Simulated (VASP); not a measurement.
# CoSi2 (Immm) in VASP: notebook

Runs on CoSi2. Level: PBEsol. Tasks: single point.

All numbers are computed with VASP 6.6.1; they aren't measurements. Logs are shortened: lines on timing, memory, paths and dates and some standing lists are left out, and cuts for length are marked.

### 1 The cell of the first run

It takes space group Immm (No. 71, orthorhombic). The conventional cell has a = 3.644 Å, b = 3.869 Å, c = 5.313 Å, α = 90.00°, β = 90.00°, γ = 90.00°. Within 3.0 Å of Co (site symmetry mmm) lie 8 Si at 2.25 to 2.35 Å. Within 3.0 Å of Si (site symmetry mm2) lie 4 Co at 2.25 to 2.35 Å and 6 Si at 2.66 Å.

### 2 Single point, PBEsol (strain -0.0600 x Voigt [0, 0, 0, 1, 0, 0])

INCAR

```
PREC = Accurate ; ENCUT = 520
EDIFF = 1E-6 ; ISMEAR = 0
SIGMA = 0.15 ; LREAL = False
LASPH = True ; NELM = 100
ALGO = Normal ; ISIF = 2
LWAVE = False ; LCHARG = True
GGA = PS ; LELF = True
LVHAR = True ; NBANDS = 16
```

KPOINTS

```
Automatic mesh
0
Gamma
  16 16 16
```

POSCAR

```
CoSi2
1.0
    0.0000000000      2.5765663528      2.5765663528
    2.6562539720     -0.0796876192      2.6562539720
    2.6562539720      2.6562539720     -0.0796876192
Co Si
1 2
Direct
    0.0000000000      0.0000000000      0.0000000000
    0.2500000000      0.2500000000      0.2500000000
    0.7500000000      0.7500000000      0.7500000000
```

Potentials or basis: VASP PAW PBE potentials, release 64 (Co, Si).

Launch:

```bash
$ cat potpaw_PBE.64/Co/POTCAR potpaw_PBE.64/Si/POTCAR > POTCAR
$ mpirun -np 1 vasp_std > vasp.out
```

OUTCAR:

```text
PREC = Accurate
   ENCUT = 520
   EDIFF = 1E-6
   ISMEAR = 0
   LREAL = False
   LASPH = True
   NELM = 100
   ISIF = 2
   GGA = PS

 ion  position               nearest neighbor table
   1  0.000  0.000  0.000-   3 2.25   2 2.25   3 2.25   2 2.25   2 2.35   3 2.35   3 2.35   2 2.35

   2  0.250  0.250  0.250-   1 2.25   1 2.25   1 2.35   1 2.35   3 2.66   3 2.66   3 2.66   3 2.66
                             3 2.66   3 2.66
   3  0.750  0.750  0.750-   1 2.25   1 2.25   1 2.35   1 2.35   2 2.66   2 2.66   2 2.66   2 2.66
                             2 2.66   2 2.66

  LATTYP: Found a body centered orthorhombic cell.
 ALAT       =     3.6438150805
 B/A-ratio  =     1.0618556701
 C/A-ratio  =     1.4579521262

  Lattice vectors:

 A1 = (  -2.6562539720,   0.0796876192,  -2.6562539720)
 A2 = (  -2.6562539720,  -0.0796876192,   2.6562539720)
 A3 = (   2.6562539720,   2.6562539720,  -0.0796876192)

Analysis of symmetry for initial positions (statically):
=====================================================================
 Subroutine PRICEL returns:
 Original cell was already a primitive cell.

 Routine SETGRP: Setting up the symmetry group for a
 body centered orthorhombic supercell.

 Subroutine GETGRP returns: Found  8 space group operations
 (whereof  8 operations were pure point group operations)
 out of a pool of  8 trial point group operations.

The static configuration has the point symmetry D_2h.

Analysis of symmetry for dynamics (positions and initial velocities):
=====================================================================
 Subroutine PRICEL returns:
 Original cell was already a primitive cell.

 Routine SETGRP: Setting up the symmetry group for a
 body centered orthorhombic supercell.

 Subroutine GETGRP returns: Found  8 space group operations
 (whereof  8 operations were pure point group operations)
 out of a pool of  8 trial point group operations.

The dynamic configuration has the point symmetry D_2h.

 Subroutine INISYM returns: Found  8 space group operations
 (whereof  8 operations are pure point group operations),
 and found     1 'primitive' translations

----------------------------------------------------------------------------------------

                                     Primitive cell

  volume of cell :      37.4496

  direct lattice vectors                    reciprocal lattice vectors
     0.000000000  2.576566353  2.576566353    -0.188235013  0.194056714  0.194056714
     2.656253972 -0.079687619  2.656253972     0.188235013 -0.182752439  0.182752439
     2.656253972  2.656253972 -0.079687619     0.188235013  0.182752439 -0.182752439

  length of vectors
     3.643815080  3.757355512  3.757355512     0.332788877  0.319733214  0.319733214

  position of ions in fractional coordinates (direct lattice)
     0.000000000  0.000000000  0.000000000
     0.250000000  0.250000000  0.250000000
     0.750000000  0.750000000  0.750000000

  ion indices of the primitive-cell ions
   primitive index   ion index
                 1           1
                 2           2
                 3           3

----------------------------------------------------------------------------------------

 KPOINTS: Automatic mesh

Automatic generation of k-mesh.
 Grid dimensions read from file:
 generate k-points for:   16   16   16

 Generating k-lattice:

  Cartesian coordinates                     Fractional coordinates (reciprocal lattice)
    -0.011764688  0.012128545  0.012128545     0.062500000  0.000000000  0.000000000
     0.011764688 -0.011422027  0.011422027     0.000000000  0.062500000 -0.000000000
     0.011764688  0.011422027 -0.011422027     0.000000000 -0.000000000  0.062500000

  Length of vectors
     0.020799305  0.019983326  0.019983326

  Shift w.r.t. Gamma in fractional coordinates (k-lattice)
     0.000000000  0.000000000  0.000000000

 Subroutine IBZKPT returns following result:
 ===========================================

 Found    621 irreducible k-points:

 Following reciprocal coordinates:
            Coordinates               Weight
  0.000000  0.000000  0.000000      1.000000
  0.062500 -0.000000 -0.000000      4.000000
  0.125000 -0.000000 -0.000000      4.000000
  0.187500 -0.000000 -0.000000      4.000000
  0.250000 -0.000000 -0.000000      4.000000
  0.312500  0.000000  0.000000      4.000000
[... 16 lines left out ...]
 -0.187500  0.062500 -0.000000      8.000000
 -0.125000  0.062500  0.000000      8.000000
 [... further k-points ...]
   k-points           NKPTS =    621   k-points in BZ     NKDIM =    621   number of bands    NBANDS=     16
   number of dos      NEDOS =    301   number of ions     NIONS =      3
   total plane-waves  NPLWV =  21952
   dimension x,y,z NGX =    28 NGY =   28 NGZ =   28
   dimension x,y,z NGXF=    56 NGYF=   56 NGZF=   56
   ions per type =               1   2
   NGX,Y,Z   is equivalent  to a cutoff of  12.77, 12.39, 12.39 a.u.
   NGXF,Y,Z  is equivalent  to a cutoff of  25.55, 24.78, 24.78 a.u.
 SYSTEM =  unknown system
   PREC   = accura    normal or accurate (medium, high low for compatibility)
   ISTART =      0    job   : 0-new  1-cont  2-samecut
   ICHARG =      2    charge: 1-file 2-atom 10-const
   ISPIN  =      1    spin polarized calculation?
   LNONCOLLINEAR =      F non collinear calculations
   LSORBIT =      F    spin-orbit coupling
   LASPH  =      T    aspherical Exc in radial PAW
   ENCUT  =  520.0 eV  38.22 Ry    6.18 a.u.   6.78  6.99  6.99*2*pi/ulx,y,z
   NELM   =    100;   NELMIN=  2; NELMDL= -5     # of ELM steps
   EDIFF  = 0.1E-05   stopping-criterion for ELM
   LREAL  =      F    real-space projection
   EDIFFG = 0.1E-04   stopping-criterion for IOM
   NSW    =      0    number of steps for IOM
   IBRION =     -1    ionic relax: 0-MD 1-quasi-New 2-CG
   NFREE  =      0    steps in history (QN), initial steepest desc. (CG)
   ISIF   =      2    stress and relaxation
   ISYM   =      2    0-nonsym 1-usesym 2-fastsym
   POTIM  = 0.5000    time-step for ionic-motion
   TEBEG  =    0.0;   TEEND  =   0.0 temperature during run
   PSTRESS=    0.0 pullay stress
   NELECT =      17.0000    total number of electrons
   NUPDOWN=      -1.0000    fix difference up-down
   EMIN   =  10.00;   EMAX   =-10.00  energy-range for DOS
   EFERMI =   0.00;   METHOD = LEGACY
   ISMEAR =     0;   SIGMA  =   0.15  broadening in eV -4-tet -1-fermi 0-gaus
   EFERMI_NEDOS =   21; number of points for ismear=-14 and -15
   IALGO  =     38    algorithm
   IMIX   =      4    mixing-type and parameters
     AMIX     =   0.40;   BMIX     =  1.00
     AMIX_MAG =   1.60;   BMIX_MAG =  1.00
  volume/ion in A,a.u.               =      12.48        84.24
  Fermi-wavevector in a.u.,A,eV,Ry     =   1.258177  2.377611 21.538165  1.583010
  Thomas-Fermi vector in A             =   2.391800
   LORBIT       =      0    0 simple, 1 ext, 2 COOP (PROOUT), +10 PAW based schemes
   GGA     = PS    functional components
   LHFCALC =     F    Hartree Fock is set to
   AEXX    =    0.0000 exact exchange contribution
   IVDW    =     0    specifies the selected vdW correction
   LEPSILON=     F    determine dielectric tensor
   LRPA    =     F    only Hartree local field effects (RPA)
 non-spin polarized calculation
 Gauss-broadening in eV      SIGMA  =   0.15
  energy-cutoff  :      520.00
  volume of cell :       37.45
 maximum number of plane-waves:      1027
   NGX = 13   NGY = 13   NGZ = 13

 number of electron      17.0000000 magnetization

 Free energy of the ion-electron system (eV)
  ---------------------------------------------------
  ext. energy  EPLUGINS =         0.00000000
  ---------------------------------------------------
  free energy    TOTEN  =       -20.92050083 eV

  energy without entropy =      -20.90881182  energy(sigma->0) =      -20.91465632

 E-fermi :  10.3368     XC(G=0): -11.9721

 val. band max:       10.3332942142   @ k =  -0.1875   0.1250   0.0625
 cond. band min:      10.3372225005   @ k =   0.0000  -0.4375   0.0625
 fundamental gap:      0.0039282863
 Fermi energy:        10.3367580528

 k-point     1 :       0.0000    0.0000    0.0000
  band No.  band energies     occupation
      1      -2.9737      2.00000
      2       6.0277      2.00000
      3       6.1273      2.00000
      4       6.2557      2.00000
      5       8.3469      2.00000
      6       8.3603      2.00000
[... 8 lines left out ...]
     15      16.1036      0.00000
     16      16.2800      0.00000

 k-point     2 :       0.0625   -0.0000   -0.0000
  band No.  band energies     occupation
      1      -2.9105      2.00000
      2       6.0508      2.00000
      3       6.0525      2.00000
      4       6.2169      2.00000
      5       8.3244      2.00000
      6       8.3352      2.00000
[... 8 lines left out ...]
     15      15.9475      0.00000
     16      15.9777      0.00000

 k-point     3 :       0.1250   -0.0000   -0.0000
  band No.  band energies     occupation
      1      -2.7214      2.00000
      2       5.6874      2.00000
      3       6.1169      2.00000
      4       6.2666      2.00000
      5       8.2670      2.00000
      6       8.2705      2.00000
[... 8 lines left out ...]
     15      15.8330      0.00000
     16      16.4216      0.00000

 k-point     4 :       0.1875   -0.0000   -0.0000
  band No.  band energies     occupation
      1      -2.4086      2.00000
      2       5.1140      2.00000
      3       6.2162      2.00000
      4       6.3670      2.00000
      5       8.1955      2.00000
      6       8.2015      2.00000
[... 8 lines left out ...]
     15      16.4319      0.00000
     16      17.3924      0.00000
[... 324 lines left out ...]
 k-point    22 :      -0.2500    0.0625    0.0000
  band No.  band energies     occupation
      1      -1.7633      2.00000
      2       4.1278      2.00000
      3       6.2007      2.00000
      4       6.6091      2.00000
      5       7.9724      2.00000
      6       8.3218      2.00000
[... 8 lines left out ...]
     15      17.8367      0.00000
     16      18.8042      0.00000

 k-point    23 :      -0.1875    0.0625   -0.0000
  band No.  band energies     occupation
      1      -2.2325      2.00000
      2       4.8536      2.00000
      3       6.1368      2.00000
      4       6.4738      2.00000
      5       8.0331      2.00000
      6       8.3075      2.00000
[... 8 lines left out ...]
     15      16.8949      0.00000
     16      17.8769      0.00000

 k-point    24 :      -0.1250    0.0625    0.0000
  band No.  band energies     occupation
      1      -2.5836      2.00000
      2       5.4220      2.00000
      3       6.0993      2.00000
      4       6.3466      2.00000
      5       8.1410      2.00000
      6       8.3304      2.00000
[... 8 lines left out ...]
     15      16.2752      0.00000
     16      16.9423      0.00000

 [... further k-points ...]
[... 5 lines left out ...]
  --------------------------------------------------------------------------------------
  -------------------------------------------------------------------------------------
  Total        0.2463273      0.1453712      0.1453712      0.0000000      2.2045743      0.0000000
  in kB       10.5384178      6.2192952      6.2192952      0.0000000     94.3164795      0.0000000
  external PRESSURE =       7.6590027 kB  Pullay stress =       0.0000000 kB

 VOLUME and BASIS-vectors are now :
 -----------------------------------------------------------------------------
  energy-cutoff  :      520.00
  volume of cell :       37.45
      direct lattice vectors                 reciprocal lattice vectors
     0.000000000  2.576566353  2.576566353    -0.188235013  0.194056714  0.194056714
     2.656253972 -0.079687619  2.656253972     0.188235013 -0.182752439  0.182752439
     2.656253972  2.656253972 -0.079687619     0.188235013  0.182752439 -0.182752439

 POSITION                                       TOTAL-FORCE (eV/Angst)
 -----------------------------------------------------------------------------------
      0.00000      0.00000      0.00000        -0.000000     -0.000000     -0.000000
      1.32813      1.28828      1.28828         0.581404      0.000000     -0.000000
      3.98438      3.86485      3.86485        -0.581404      0.000000      0.000000
 -----------------------------------------------------------------------------------
    total drift:                               -0.000000     -0.000000      0.000000

  FREE ENERGIE OF THE ION-ELECTRON SYSTEM (eV)
  ---------------------------------------------------
  free  energy   TOTEN  =       -20.9205008321 eV

  energy  without entropy=      -20.9088118158  energy(sigma->0) =      -20.91465632
```

It took 2.4 min on 1 thread of Intel Xeon 6975P-C (Granite Rapids), shared host; peak memory 0.45 GiB.

Results:

```
Free energy            : -20.9205 eV
Pressure               : 0.8 GPa
Largest force          : 0.581 eV/Å
Band gap on the k mesh : zero (an odd number of electrons rules out a gap without spin polarisation)
```

Forces on the atoms (eV/Å):
```
Co   0.000  0.000  0.000
Si   0.581  0.000  0.000
Si  -0.581  0.000  0.000
```

Levels at points of the mesh, in eV from the Fermi level:
```csv
k point,band 5,band 6,band 7,band 8,band 9,band 10,band 11,band 12,band 13,band 14
"(0.00, 0.00, 0.00)",-1.99,-1.98,0.87,3.01,3.26,3.48,3.63,3.85,3.88,5.70
"(0.50, 0.00, 0.00)",-2.41,-1.70,-1.67,-0.76,-0.58,2.50,3.28,3.36,4.52,10.18
"(0.00, 0.50, 0.00)",-2.12,-1.72,-1.69,-0.40,-0.12,3.03,3.59,3.69,4.80,9.54
"(0.50, 0.50, 0.00)",-3.71,-2.04,-2.04,-1.99,-1.39,1.69,2.89,8.53,9.72,9.86
"(0.00, 0.50, 0.50)",-3.21,-2.19,-2.00,-1.90,-1.38,1.59,3.04,8.67,9.85,9.91
```

Caveat: the cell differs from its parent crystal (strain -0.0600 x Voigt [0, 0, 0, 1, 0, 0]); the PAW data sets were made with another functional, which shifts forces and pressure a little; an odd number of electrons without spin polarisation forces a metal; a magnetic or distorted state may lie lower. Spin polarisation is off, so any magnetic state and its effect on volume and gap are missing.

[end of part 1 of 2]
